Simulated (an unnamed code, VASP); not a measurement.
# One calculation of Ta3N5, two programs

```xyz
16
Lattice="1.9431 -5.1059 0.0000 1.9431 5.1059 0.0000 0.0000 0.0000 10.2624" Properties=species:S:1:pos:R:3 pbc="T T T"
Ta    1.9431   -3.0806    7.6968
Ta    1.9431    3.0806    2.5656
Ta    1.9431   -3.7402    0.6124
Ta    1.9431    3.7402    5.7436
Ta    1.9431    3.7402    9.6500
Ta    1.9431   -3.7402    4.5188
N     1.9431    2.6926    7.6968
N     1.9431   -2.6926    2.5656
N     1.9431   -4.6261    6.3631
N     1.9431    4.6261    1.2319
N     1.9431    4.6261    3.8993
N     1.9431   -4.6261    9.0305
N     1.9431   -1.9455    5.8842
N     1.9431    1.9455    0.7530
N     1.9431    1.9455    4.3782
N     1.9431   -1.9455    9.5094
```

Alike in both runs: task electric field gradients; functional r2SCAN; k mesh 8 × 8 × 3; occupations fermi-dirac, width 0.02 eV; no spin polarisation.

|  | VASP | unnamed code |
| --- | --- | --- |
| version | VASP 6.6.1 | unnamed code |
| potentials or method | VASP PAW PBE potentials, release 64 (Ta_pv, N) | plane-wave PAW, scalar-relativistic |
| plane-wave cutoff (eV) | 520 | 500 |
| valence electrons in the cell | 116 | 128 |

|  | VASP | unnamed code | unnamed code less VASP |
| --- | --- | --- | --- |
| gap on the k mesh at the Fermi level (eV) | 1.55 | 1.56 | +0.009 |
| pressure (GPa) | 2.1 | 0.5 | -1.64 |
| traceless stress, the component that is largest in VASP (GPa) | 0.23 | 0.11 | -0.121 |
| rms of the force components (eV/Å) | 0.063 | 0.085 | +0.0213 |
| size of Vzz on the site where it differs most (V/Å²) | 94.7 | 98.0 | +3.23 |

VASP's potentials were made for PBE, not for r2SCAN. Atom by atom the forces differ by 0.025 eV/Å (rms over components). VASP's potentials hold 116 valence electrons a cell and the unnamed code's 128, so a difference there can come from the potentials and not from the codes.

Spin-orbit coupling is off throughout.

How long it took:

- unnamed code: 88 s of wall time on 1 thread of an Intel Xeon Platinum 8259CL (Skylake/Cascade Lake), started by `dft run input.yaml --threads 1 --pin off --max-ram 3072MiB --backend cpu --events-out ev --progress --plain --runs-dir out`.

Each run was timed once on a host shared with other jobs, which can slow it. A time includes anything else that the run computed. The unnamed code was a development build. These times show the scale of the cost.
